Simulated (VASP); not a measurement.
Wanted: the native input for a VASP 6.6.1 run.

| Item | Value |
| --- | --- |
| Task | single point |
| Functional | PBEsol |
| Potentials or basis | VASP PAW PBE potentials, release 64 (Hg, Te) |
| Cutoff | 520 eV |
| k mesh | 12 × 12 × 8 |
| Occupations | gaussian, width 0.15 eV |
| Spin | no spin polarisation |
| Dipole correction | no |
| Further INCAR settings | ALGO = Normal; EDIFF = 1e-06; NBANDS = 26 |

The structure of HgTe lies in POSCAR:

```
HgTe
1.0
    2.9995453784     -3.0001352822      0.0000000000
    2.9995453784      3.0001352822      0.0000000000
    0.0000000000      0.0000000000      6.0086701413
Hg Te
2 2
Direct
    0.1914875319      0.8085124681      0.7500000000
    0.8085124681      0.1914875319      0.2500000000
    0.7066904380      0.2933095620      0.7500000000
    0.2933095620      0.7066904380      0.2500000000
```

This cell differs from its parent crystal: atoms displaced along a vibrational mode.

These files were run (other wordings do the same):

INCAR

```
SYSTEM = HgTe
PREC     = Accurate       ! precision mode
ENCUT    = 520            ! plane-wave cutoff, eV
EDIFF    = 1E-6           ! SCF threshold, eV
ISMEAR   = 0              ! smearing method
SIGMA    = 0.15           ! smearing width, eV
LREAL    = .FALSE.        ! projectors in reciprocal space
LASPH    = .TRUE.         ! aspherical terms in the spheres
NELM     = 80             ! most SCF steps
ALGO     = Normal         ! electronic algorithm
ISIF     = 2              ! what is computed and relaxed
LWAVE    = .FALSE.        ! write WAVECAR
LCHARG   = .FALSE.        ! write CHGCAR
GGA      = PS             ! functional
NBANDS   = 26             ! bands
```

KPOINTS

```
regular mesh
0
G
  12 12 8
  0 0 0
```

Potentials or basis: VASP PAW PBE potentials, release 64 (Hg, Te).

Launch:

```bash
$ cat potpaw_PBE.64/Hg/POTCAR potpaw_PBE.64/Te/POTCAR > POTCAR
$ mpirun -np 1 vasp_std > vasp.out
```

It gave:

The pressure is 0.1 GPa. The largest force is 0.207 eV/Å. The band gap on the k mesh is zero (bands 18 and 19 overlap by 2.63 eV).

Caveat: the cell differs from its parent crystal (atoms displaced along a vibrational mode); the PAW data sets were made with another functional, which shifts forces and pressure a little; spin-orbit coupling is left out, which moves the levels of the heavy elements.

Wall time 6.4 min on 1 thread of Intel(R) Xeon(R) Platinum 8488C (Sapphire Rapids) (shared host), peak memory 0.61 GiB.
